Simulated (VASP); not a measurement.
Write the native input for VASP 6.6.1 that does the following.

```
Task                   : single point
Functional             : PBEsol
Potentials or basis    : VASP PAW PBE potentials, release 64 (Pt, Se)
Cutoff                 : 500 eV
k mesh                 : 15 × 15 × 10
Occupations            : gaussian, width 0.1 eV
Spin                   : no spin polarisation
Dipole correction      : no
Further INCAR settings : ALGO = Normal; EDIFF = 1e-06; NBANDS = 18
```

The structure of PtSe2 lies in POSCAR:

```
PtSe2
1.0
    3.7602794068     -0.0000000029      0.0000000000
   -1.8801397008      3.2564974930      0.0000000000
    0.0000000000      0.0000000000      4.8639748684
Pt Se
1 2
Direct
    0.0000000000      0.0000000000      0.0000000000
    0.6666666667      0.3333333333      0.7393362661
    0.3333333333      0.6666666667      0.2606637339
```

One way to write it, as run:

INCAR

```
PREC     = Accurate       # precision mode
ENCUT    = 500            # plane-wave cutoff, eV
EDIFF    = 1E-6           # SCF threshold, eV
ISMEAR   = 0              # smearing method
SIGMA    = 0.1            # smearing width, eV
LREAL    = F              # projectors in reciprocal space
LASPH    = T              # aspherical terms in the spheres
NELM     = 120            # most SCF steps
ALGO     = Normal         # electronic algorithm
ISIF     = 2              # what is computed and relaxed
LWAVE    = F              # write WAVECAR
LCHARG   = F              # write CHGCAR
GGA      = PS             # functional
NBANDS   = 18             # bands
GGA_COMPAT= F
```

KPOINTS

```
Automatic mesh
0
Gamma
  15 15 10
```

Potentials or basis: VASP PAW PBE potentials, release 64 (Pt, Se).

Run with:

```sh
$ cat potpaw_PBE.64/Pt/POTCAR potpaw_PBE.64/Se/POTCAR > POTCAR
$ mpirun -np 1 vasp_std > vasp.out
```

Results of the run:

The pressure is 0.1 GPa. The largest force is 0.015 eV/Å and the band gap on the k mesh is zero (bands 11 and 12 overlap by 0.83 eV).

Caveat: the PAW data sets were made with another functional, which shifts forces and pressure a little; spin-orbit coupling is left out, which moves the levels of the heavy elements.

Run time: 4.3 min on 1 thread of Intel Xeon 8481C, with other jobs on the host, peak memory 0.36 GiB.
